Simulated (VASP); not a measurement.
Set up this calculation in VASP 6.6.1, as the native input.

```yaml
Task: single point
Functional: PBE
Potentials_or_basis: VASP PAW PBE potentials, release 64 (Ta_pv, Mn_pv, N)
Cutoff: 520 eV
k_mesh: 6 × 6 × 6
Occupations: gaussian, width 0.1 eV
Spin: no spin polarisation
Dipole_correction: no
Further_INCAR_settings: ALGO = Normal; EDIFF = 1e-07; NBANDS = 35
```

The structure of TaMn2N3 lies in POSCAR:

```
TaMn2N3
1.0
    4.8119011461      0.0000000000      0.0000000000
   -2.4059505731      4.1672286331      0.0000000000
    0.0000000000      0.0000000000      2.7560900361
Ta Mn N
1 2 3
Direct
    0.0000000000      0.0000000000      0.0000000000
    0.3333333333      0.6666666667      0.5000000000
    0.6666666667      0.3333333333      0.5000000000
    0.5000000000      0.0000000000      0.0000000000
    0.0000000000      0.5000000000      0.0000000000
    0.5000000000      0.5000000000      0.0000000000
```

One way to write it, as run:

INCAR

```
SYSTEM = TaMn2N3
  ALGO = Normal
  EDIFF = 1E-7
  ENCUT = 520
  GGA = PE
  ISIF = 2
  ISMEAR = 0
  LASPH = .True.
  LCHARG = .True.
  LELF = .True.
  LREAL = .False.
  LVHAR = .True.
  LWAVE = .False.
  NBANDS = 35
  NELM = 60
  PREC = Accurate
  SIGMA = 0.1
```

KPOINTS

```
k-points
0
Gamma
  6 6 6
  0 0 0
```

Potentials or basis: VASP PAW PBE potentials, release 64 (Ta_pv, Mn_pv, N).

Command:

```sh
$ cat potpaw_PBE.64/Ta_pv/POTCAR potpaw_PBE.64/Mn_pv/POTCAR potpaw_PBE.64/N/POTCAR > POTCAR
$ mpirun -np 1 vasp_std > vasp.out
```

Results of the run:

* Pressure: 0.6 GPa
* Band gap on the k mesh: zero (band 26 reaches 10.15 eV, above the bottom of band 27 at 8.53 eV)

Caveat: the k points lie up to 0.38 Å⁻¹ apart; spin-orbit coupling is left out, which moves the levels of the heavy elements; the run has no spin polarisation.

It took 84 s on 1 thread of Oxide Virtual Turin-like Processor, with other jobs on the host, peak memory 0.16 GiB.
